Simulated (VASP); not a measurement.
# Al5Si4P5 (an interface model) in VASP: single point with PBEsol

Aim: the single point of Al5Si4P5 (an interface model) with PBEsol.

Everything below comes from runs of VASP 6.6.1. Logs are shortened: lines on timing, memory, paths and dates and some standing lists are left out, and cuts for length are marked.

## 1. The cell of the first run

The cell holds layers of an interface, 28 atoms: a = 3.868 Å, b = 5.470 Å, c = 26.983 Å, α = 90.00°, β = 90.00°, γ = 90.00°.

## 2. Single point, PBEsol, collinear spin

INCAR reads:

```
SYSTEM = Al5Si4P5
  ALGO = Normal
  EDIFF = 1E-6
  ENCUT = 400
  GGA = PS
  GGA_COMPAT = .FALSE.
  ISIF = 2
  ISMEAR = -1
  ISPIN = 2
  LASPH = .TRUE.
  LCHARG = .TRUE.
  LELF = .TRUE.
  LORBIT = 11
  LREAL = .FALSE.
  LVHAR = .TRUE.
  LWAVE = .FALSE.
  MAGMOM = 0.071 0.071 0.071 0.071 0.071 0.071 0.071 0.071 0.071 0.071 0.071 0.071 0.071 0.071 0.071 0.071 0.071 0.071 0.071 0.071 0.071 0.071 0.071 0.071 0.071 0.071 0.071 0.071
  NBANDS = 80
  NELM = 200
  PREC = Accurate
  SIGMA = 0.05
```

KPOINTS reads:

```
k-points
0
G
  4 3 1
  0 0 0
```

POSCAR reads:

```
Al5Si4P5
1.0
    2.7350000000     -2.7350000000      0.0000000000
    0.0000000000      0.0000000000      5.4700000000
  -19.0798820000    -19.0798820000      0.0000000000
Al Si P
10 8 10
Direct
    0.0066830000      0.0043980000      0.8548480000
    0.9884160000      0.0020130000      0.5676830000
    0.0119710000      0.0124950000      0.2815800000
    0.9872910000      0.0009210000      0.7163000000
    0.9980340000      0.9935900000      0.4274570000
    0.5139230000      0.5022990000      0.7846120000
    0.5105580000      0.5106820000      0.5005240000
    0.4792210000      0.5038240000      0.9301470000
    0.5009850000      0.4925010000      0.6413240000
    0.4868910000      0.4848170000      0.3537230000
    0.0050530000      0.9976730000      0.9984330000
    0.0074580000      0.2498370000      0.2161280000
    0.0022930000      0.9969940000      0.1388120000
    0.9949170000      0.2489950000      0.0710800000
    0.4976870000      0.4916320000      0.2133820000
    0.5091840000      0.7451680000      0.1430440000
    0.5077020000      0.4941540000      0.0710520000
    0.5116630000      0.7567510000      0.0042800000
    0.0080320000      0.2496970000      0.7857850000
    0.9936860000      0.2528060000      0.4993470000
    0.0062040000      0.2425840000      0.9265890000
    0.0045110000      0.2479220000      0.6408430000
    0.9912010000      0.2362700000      0.3563830000
    0.5017060000      0.7573350000      0.7142360000
    0.5111330000      0.7417720000      0.4283580000
    0.4948690000      0.7577730000      0.8568260000
    0.5038790000      0.7519070000      0.5697960000
    0.5002460000      0.7517850000      0.2857290000
```

Potentials or basis: VASP PAW PBE potentials, release 64 (Al, Si, P).

Command:

```
$ cat potpaw_PBE.64/Al/POTCAR potpaw_PBE.64/Si/POTCAR potpaw_PBE.64/P/POTCAR > POTCAR
$ mpirun -np 1 vasp_std > vasp.out
```

OUTCAR:

```text
SYSTEM = Al5Si4P5
   EDIFF = 1E-6
   ENCUT = 400
   GGA = PS
   ISIF = 2
   ISMEAR = -1
   ISPIN = 2
   LASPH = .TRUE.
   LORBIT = 11
   LREAL = .FALSE.
   NELM = 200
   PREC = Accurate

 ion  position               nearest neighbor table
   1  0.007  0.004  0.855-  19 2.30  26 2.32  21 2.33  26 2.40
   2  0.988  0.002  0.568-  20 2.30  27 2.32  22 2.39  27 2.42
   3  0.012  0.012  0.282-  12 2.19  23 2.36  28 2.37  28 2.44
   4  0.987  0.001  0.716-  24 2.30  19 2.32  24 2.40  22 2.44
   5  0.998  0.994  0.427-  23 2.33  25 2.33  20 2.40  25 2.42
   6  0.514  0.502  0.785-  24 2.36  19 2.36  19 2.40  26 2.40
[... 20 lines left out ...]
  27  0.504  0.752  0.570-   7 2.29   2 2.32   9 2.40   2 2.42
  28  0.500  0.752  0.286-  10 2.35   3 2.37  15 2.42   3 2.44

  LATTYP: Found a simple orthorhombic cell.
 ALAT       =     3.8678740931
 B/A-ratio  =     1.4142135624
 C/A-ratio  =     6.9761908592

  Lattice vectors:

 A1 = (   2.7350000000,  -2.7350000000,   0.0000000000)
 A2 = (   0.0000000000,   0.0000000000,   5.4700000000)
 A3 = ( -19.0798820000, -19.0798820000,   0.0000000000)

Analysis of symmetry for initial positions (statically):
=====================================================================
 Subroutine PRICEL returns:
 Original cell was already a primitive cell.

 Routine SETGRP: Setting up the symmetry group for a
 simple orthorhombic supercell.

 Subroutine GETGRP returns: Found  1 space group operations
 (whereof  1 operations were pure point group operations)
 out of a pool of  8 trial point group operations.

The static configuration has the point symmetry C_1 .

Analysis of symmetry for dynamics (positions and initial velocities):
=====================================================================
 Subroutine PRICEL returns:
 Original cell was already a primitive cell.

 Routine SETGRP: Setting up the symmetry group for a
 simple orthorhombic supercell.

 Subroutine GETGRP returns: Found  1 space group operations
 (whereof  1 operations were pure point group operations)
 out of a pool of  8 trial point group operations.

The dynamic configuration has the point symmetry C_1 .

Analysis of structural, dynamic, and magnetic symmetry:
=====================================================================
 Subroutine PRICEL returns:
 Original cell was already a primitive cell.

 Routine SETGRP: Setting up the symmetry group for a
 simple orthorhombic supercell.

 Subroutine GETGRP returns: Found  1 space group operations
 (whereof  1 operations were pure point group operations)
 out of a pool of  8 trial point group operations.

The overall configuration has the point symmetry C_1 .

 Subroutine INISYM returns: Found  1 space group operations
 (whereof  1 operations are pure point group operations),
 and found     1 'primitive' translations

----------------------------------------------------------------------------------------

                                     Primitive cell

  volume of cell :     570.8872

  direct lattice vectors                    reciprocal lattice vectors
     2.735000000 -2.735000000  0.000000000     0.182815356 -0.182815356  0.000000000
     0.000000000  0.000000000  5.470000000     0.000000000  0.000000000  0.182815356
   -19.079882000-19.079882000  0.000000000    -0.026205613 -0.026205613  0.000000000

  length of vectors
     3.867874093  5.470000000 26.983027893     0.258539957  0.182815356  0.037060333

  position of ions in fractional coordinates (direct lattice)
     0.006683000  0.004398000  0.854848000
     0.988416000  0.002013000  0.567683000
     0.011971000  0.012495000  0.281580000
     0.987291000  0.000921000  0.716300000
     0.998034000  0.993590000  0.427457000
     0.513923000  0.502299000  0.784612000
[... 20 lines left out ...]
     0.503879000  0.751907000  0.569796000
     0.500246000  0.751785000  0.285729000

  ion indices of the primitive-cell ions
   primitive index   ion index
                 1           1
                 2           2
[... 60 lines left out ...]
  0.250000 -0.333333  0.000000      2.000000
  0.500000  0.333333  0.000000      2.000000
   k-points           NKPTS =      7   k-points in BZ     NKDIM =      7   number of bands    NBANDS=     80
   number of dos      NEDOS =    301   number of ions     NIONS =     28
   total plane-waves  NPLWV = 181440
   dimension x,y,z NGX =    28 NGY =   36 NGZ =  180
   dimension x,y,z NGXF=    56 NGYF=   72 NGZF=  360
   ions per type =              10   8  10
   NGX,Y,Z   is equivalent  to a cutoff of  12.03, 10.94, 11.09 a.u.
   NGXF,Y,Z  is equivalent  to a cutoff of  24.07, 21.88, 22.18 a.u.
 SYSTEM =  Al5Si4P5
   PREC   = accura    normal or accurate (medium, high low for compatibility)
   ISTART =      0    job   : 0-new  1-cont  2-samecut
   ICHARG =      2    charge: 1-file 2-atom 10-const
   ISPIN  =      2    spin polarized calculation?
   LNONCOLLINEAR =      F non collinear calculations
   LSORBIT =      F    spin-orbit coupling
   LASPH  =      T    aspherical Exc in radial PAW
   ENCUT  =  400.0 eV  29.40 Ry    5.42 a.u.   6.31  8.92 44.00*2*pi/ulx,y,z
   NELM   =    200;   NELMIN=  2; NELMDL= -5     # of ELM steps
   EDIFF  = 0.1E-05   stopping-criterion for ELM
   LREAL  =      F    real-space projection
   EDIFFG = 0.1E-04   stopping-criterion for IOM
   NSW    =      0    number of steps for IOM
   IBRION =     -1    ionic relax: 0-MD 1-quasi-New 2-CG
   NFREE  =      0    steps in history (QN), initial steepest desc. (CG)
   ISIF   =      2    stress and relaxation
   ISYM   =      2    0-nonsym 1-usesym 2-fastsym
   POTIM  = 0.5000    time-step for ionic-motion
   TEBEG  =    0.0;   TEEND  =   0.0 temperature during run
   PSTRESS=    0.0 pullay stress
   NELECT =     112.0000    total number of electrons
   NUPDOWN=      -1.0000    fix difference up-down
   EMIN   =  10.00;   EMAX   =-10.00  energy-range for DOS
   EFERMI =   0.00;   METHOD = LEGACY
   ISMEAR =    -1;   SIGMA  =   0.05  broadening in eV -4-tet -1-fermi 0-gaus
   EFERMI_NEDOS =   21; number of points for ismear=-14 and -15
   IALGO  =     38    algorithm
   IMIX   =      4    mixing-type and parameters
     AMIX     =   0.40;   BMIX     =  1.00
     AMIX_MAG =   1.60;   BMIX_MAG =  1.00
  volume/ion in A,a.u.               =      20.39       137.59
  Fermi-wavevector in a.u.,A,eV,Ry     =   0.951256  1.797613 12.311747  0.904888
  Thomas-Fermi vector in A             =   2.079709
   LORBIT       =     11    0 simple, 1 ext, 2 COOP (PROOUT), +10 PAW based schemes
   GGA     = PS    functional components
   LHFCALC =     F    Hartree Fock is set to
   AEXX    =    0.0000 exact exchange contribution
   IVDW    =     0    specifies the selected vdW correction
   LEPSILON=     F    determine dielectric tensor
   LRPA    =     F    only Hartree local field effects (RPA)
 spin polarized calculation
  energy-cutoff  :      400.00
  volume of cell :      570.89
 maximum number of plane-waves:     10424
 NGX is ok and might be reduce to    28
   NGX = 13   NGY = 17   NGZ = 89

 number of electron     112.0000002 magnetization       0.0002102

 Free energy of the ion-electron system (eV)
  ---------------------------------------------------
  ext. energy  EPLUGINS =         0.00000000
  ---------------------------------------------------
  free energy    TOTEN  =      -153.95388806 eV

  energy without entropy =     -153.95368814  energy(sigma->0) =     -153.95378810

 E-fermi :   5.5953     XC(G=0):  -9.3921

 val. band max:        5.2640941494   @ k =   0.0000   0.0000   0.0000
 cond. band min:       5.9382608452   @ k =   0.5000   0.0000   0.0000
 fundamental gap:      0.6741666958
 Fermi energy:         5.5952860618

 spin component 1

 k-point     1 :       0.0000    0.0000    0.0000
  band No.  band energies     occupation
      1      -6.8937      1.00000
      2      -6.7487      1.00000
      3      -6.6186      1.00000
      4      -6.2934      1.00000
      5      -6.1302      1.00000
      6      -5.6089      1.00000
[... 486 lines left out ...]
     67       7.8117      0.00000
     68       7.8777      0.00000
 Fermi energy:         5.5952860618

 spin component 2

 k-point     1 :       0.0000    0.0000    0.0000
  band No.  band energies     occupation
      1      -6.8937      1.00000
      2      -6.7487      1.00000
      3      -6.6186      1.00000
      4      -6.2933      1.00000
      5      -6.1302      1.00000
      6      -5.6089      1.00000
[... 486 lines left out ...]
     67       7.8117      0.00000
     68       7.8777      0.00000
 [bands above 68 left out]

------------------------ aborting loop because EDIFF is reached ----------------------------------------

  FORCE on cell =-STRESS in cart. coord.  units (eV):
  Direction    XX          YY          ZZ          XY          YZ          ZX
  --------------------------------------------------------------------------------------
  -------------------------------------------------------------------------------------
  Total        2.3039409      2.5466829      0.7766204      0.5135452      2.6176585      4.5867287
  in kB        6.4659385      7.1471865      2.1795612      1.4412487      7.3463774     12.8725119
  external PRESSURE =       5.2642287 kB  Pullay stress =       0.0000000 kB

 VOLUME and BASIS-vectors are now :
 -----------------------------------------------------------------------------
  energy-cutoff  :      400.00
  volume of cell :      570.89
      direct lattice vectors                 reciprocal lattice vectors
     2.735000000 -2.735000000  0.000000000     0.182815356 -0.182815356  0.000000000
     0.000000000  0.000000000  5.470000000     0.000000000  0.000000000  0.182815356
   -19.079882000-19.079882000  0.000000000    -0.026205613 -0.026205613  0.000000000

 POSITION                                       TOTAL-FORCE (eV/Angst)
 -----------------------------------------------------------------------------------
    -16.29212    -16.32868      0.02406        -0.523942      0.036770     -0.533729
     -8.12801    -13.53464      0.01101         0.002036     -0.764895     -0.161896
     -5.33977     -5.40525      0.06835        -1.878767     -1.416881     -2.101303
    -10.96668    -16.36716      0.00504         0.983249      0.158270      0.145717
     -5.42621    -10.88545      5.43494        -0.009227     -0.591679     -0.080757
    -13.56472    -16.37588      2.74758        -0.351628     -0.018703      0.160696
[... 20 lines left out ...]
     -9.49353    -12.24975      4.11293        -0.825410     -0.063881      0.198551
     -4.08350     -6.81985      4.11226         0.871070      0.449087     -0.402031
 -----------------------------------------------------------------------------------
    total drift:                               -0.000044      0.000214     -0.000708

  FREE ENERGIE OF THE ION-ELECTRON SYSTEM (eV)
  ---------------------------------------------------
  free  energy   TOTEN  =      -153.9538880569 eV

  energy  without entropy=     -153.9536881400  energy(sigma->0) =     -153.95378810

 total charge

# of ion       s       p       d       tot
------------------------------------------
    1        0.398   0.401   0.000   0.799
    2        0.396   0.391   0.000   0.787
    3        0.419   0.422   0.000   0.841
    4        0.395   0.387   0.000   0.782
    5        0.394   0.383   0.000   0.777
    6        0.394   0.380   0.000   0.774
[... 20 lines left out ...]
   27        1.008   1.596   0.000   2.603
   28        1.015   1.532   0.000   2.547
--------------------------------------------------
tot         20.099  27.107   0.000  47.206

 magnetization (x)

# of ion       s       p       d       tot
------------------------------------------
    1       -0.000  -0.000   0.000  -0.000
    2       -0.000  -0.000   0.000  -0.000
    3       -0.000  -0.000   0.000  -0.000
    4       -0.000  -0.000   0.000  -0.000
    5       -0.000  -0.000   0.000  -0.000
    6       -0.000  -0.000   0.000  -0.000
[... 20 lines left out ...]
   27        0.000   0.000   0.000   0.000
   28        0.000   0.000   0.000   0.000
--------------------------------------------------
tot          0.000   0.000   0.000   0.000
```

It took 19 min on 1 thread of Intel Xeon 6975P-C (Granite Rapids), shared host; peak memory 0.74 GiB.

What came out:

| Quantity | Value |
| --- | --- |
| Free energy | -153.9539 eV |
| Pressure | 0.5 GPa |
| Largest force | 3.293 eV/Å |
| Band gap on the k mesh | 0.67 eV (least direct gap 0.73 eV) |
| Net moment | 0.00 μB per cell |
| Valence electrons inside the program's atomic spheres | Al 0.80, 0.79, 0.84, 0.78, 0.77 (each value once); Si 1.64, 1.75, 1.67, 1.70, 1.68, 1.69, 1.72 (each value once); P 2.61, 2.59, 2.56, 2.58, 2.60, 2.55 (each value once) |

Forces in eV/Å, atoms in the order of the input:
```
Al  -0.524  0.037 -0.534
Al   0.002 -0.765 -0.162
Al  -1.879 -1.417 -2.101
Al   0.983  0.158  0.146
Al  -0.009 -0.592 -0.081
Al  -0.352 -0.019  0.161
Al  -0.127  0.561 -0.791
Al   0.742 -0.444  0.030
Al   0.037 -0.204  0.504
Al  -0.354 -0.653  0.286
Si   0.071 -0.355  0.620
Si   1.813  2.499  1.147
Si  -0.750 -1.164 -0.147
Si   1.104  0.303  0.231
Si  -0.126 -0.777  0.862
Si  -0.027  0.394  0.126
Si  -0.906 -0.148  0.130
Si   0.310  0.810  0.047
P    0.215  0.043  0.653
P    0.764  0.020  0.261
P   -1.090  0.029 -0.087
P   -0.438 -0.153 -0.317
P    0.143  0.234  0.274
P   -0.125  0.596 -0.542
P    0.130  0.888  0.057
P    0.347 -0.269 -0.570
P   -0.825 -0.064  0.199
P    0.871  0.449 -0.402
```

Caveat: the PAW data sets were made with another functional, which shifts forces and pressure a little.
